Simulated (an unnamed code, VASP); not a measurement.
# SiRu in VASP and in the unnamed code

```
Si Ru
1.0
     3.12215    0.00000    0.00000
     0.00000    3.12215    0.00000
     0.00000    0.00000    3.12215
Si Ru
1 1
Direct
  0.50000 0.50000 0.50000
  0.00000 0.00000 0.00000
```

Alike in both runs: task single point; functional r2SCAN; k mesh 14 × 14 × 14; occupations gaussian, width 0.1 eV; no spin polarisation.

|  | VASP | unnamed code |
| --- | --- | --- |
| version | VASP 6.6.1 | unnamed code |
| potentials or method | VASP PAW PBE potentials, release 64 (Si, Ru_pv), cutoff 550 eV | scalar-relativistic, plane waves, PAW |
| valence electrons in the cell | 18 | 20 |

```tsv
	VASP	unnamed code	unnamed code less VASP
gap on the k mesh at the Fermi level (eV)	none	none	-
pressure (GPa)	-34.9	-35.1	-0.23
```

VASP's potentials were made for PBE, not for r2SCAN. A gap of «none» marks a metal or a gap that the smearing closes. Both programs put the cell under strong tension, so it lies far from rest at this level. VASP's potentials hold 18 valence electrons a cell and the unnamed code's 20, so a difference there can come from the potentials and not from the codes.

Noted on VASP's run: the cell as given lies far from equilibrium.

Run times:

- unnamed code: 6.2 s of wall time on 1 thread (processor not recorded), started by `dft run input.yaml --threads 1 --pin off --max-ram 2560MiB --backend cpu --events-out ev --progress --plain --runs-dir out`.

Each time is that of a single run on a host shared with other jobs, which can slow it. A time includes anything else that the run computed. The unnamed code was a development build.
